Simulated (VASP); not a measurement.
A run of VASP 6.6.1:

Contents of INCAR:

```
PREC     = Accurate       # precision mode
ENCUT    = 520            # plane-wave cutoff, eV
EDIFF    = 1E-7           # SCF threshold, eV
ISMEAR   = 0              # smearing method
SIGMA    = 0.1            # smearing width, eV
LREAL    = False          # projectors in reciprocal space
LASPH    = True           # aspherical terms in the spheres
NELM     = 150            # most SCF steps
ALGO     = Fast           # electronic algorithm
ISIF     = 2              # what is computed and relaxed
LWAVE    = False          # write WAVECAR
LCHARG   = False          # write CHGCAR
ISPIN    = 2              # spin polarisation
MAGMOM   = 3.77 2.79 2.79 0 0.18 0.18 0.18 0.18 # initial moments
LORBIT   = 11             # projections on sites
LMAXMIX  = 4              # l up to which the mixer works
GGA      = PE             # functional
NBANDS   = 45             # bands
```

File KPOINTS:

```
regular mesh
0
Gamma
  8 8 6
```

File POSCAR:

```
Fe3PbO4
1.0
    3.8209242174      0.0000000000      0.0000000000
    0.0000000000      3.8209242174      0.0000000000
    0.0000000000      0.0000000000      6.6877025975
Fe Pb O
3 1 4
Direct
    0.0000000000      0.0000000000      0.0000000000
    0.5000000000      0.5000000000      0.8149601043
    0.5000000000      0.5000000000      0.1850398957
    0.0000000000      0.0000000000      0.5000000000
    0.0000000000      0.5000000000      0.7906549661
    0.5000000000      0.0000000000      0.7906549661
    0.0000000000      0.5000000000      0.2093450339
    0.5000000000      0.0000000000      0.2093450339
```

Potentials or basis: VASP PAW PBE potentials, release 64 (Fe, Pb_d, O).

Run with:

```bash
$ cat potpaw_PBE.64/Fe/POTCAR potpaw_PBE.64/Pb_d/POTCAR potpaw_PBE.64/O/POTCAR > POTCAR
$ mpirun -np 1 vasp_std > vasp.out
```

Hardware: 1 thread of Oxide Virtual Turin-like Processor, with other jobs on the host.

Problem. Estimate the wall time of this run.

Solution. Wall time 11 min on 1 thread of Oxide Virtual Turin-like Processor (shared host), peak memory 0.46 GiB. Counts: scf iterations 24, k points 60.
